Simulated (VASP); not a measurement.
Write the native input for VASP 6.6.1 that does the following.

| Item | Value |
| --- | --- |
| Task | single point |
| Functional | PBE |
| Potentials or basis | VASP PAW PBE potentials, release 64 (Ru_pv, S) |
| Cutoff | 500 eV |
| k mesh | 12 × 12 × 4 |
| Occupations | gaussian, width 0.1 eV |
| Spin | no spin polarisation |
| Dipole correction | no |
| Further INCAR settings | ALGO = Normal; EDIFF = 1e-06; NBANDS = 31 |

The structure of Ru2S3 lies in POSCAR:

```
Ru2S3
1.0
    3.4530693106      0.0000000000      0.0000000000
   -1.7265346553      2.9904457440      0.0000000000
    0.0000000000      0.0000000000      6.9716006938
Ru S
2 3
Direct
    0.0000000000      0.0000000000      0.2938784388
    0.0000000000      0.0000000000      0.7061215612
    0.6666666667      0.3333333333      0.1550383036
    0.6666666667      0.3333333333      0.8449616964
    0.3333333333      0.6666666667      0.5000000000
```

The input as run:

INCAR

```
ALGO = Normal
EDIFF = 1E-6
ENCUT = 500
GGA = PE
GGA_COMPAT = False
ISIF = 2
ISMEAR = 0
LASPH = True
LCHARG = False
LREAL = False
LWAVE = False
NBANDS = 31
NELM = 120
PREC = Accurate
SIGMA = 0.1
```

KPOINTS

```
k-points
0
Gamma
  12 12 4
```

Potentials or basis: VASP PAW PBE potentials, release 64 (Ru_pv, S).

Run with:

```bash
$ cat potpaw_PBE.64/Ru_pv/POTCAR potpaw_PBE.64/S/POTCAR > POTCAR
$ mpirun -np 1 vasp_std > vasp.out
```

It gave:

| Property | Result |
| --- | --- |
| Pressure | 20.6 GPa |
| Largest force | 0.022 eV/Å |
| Band gap on the k mesh | zero (bands 23 and 24 overlap by 0.11 eV) |

Caveat: the cell stands under pressure.

It took 100 s on 1 thread of Intel Xeon 8481C, with other jobs on the host, peak memory 0.25 GiB.
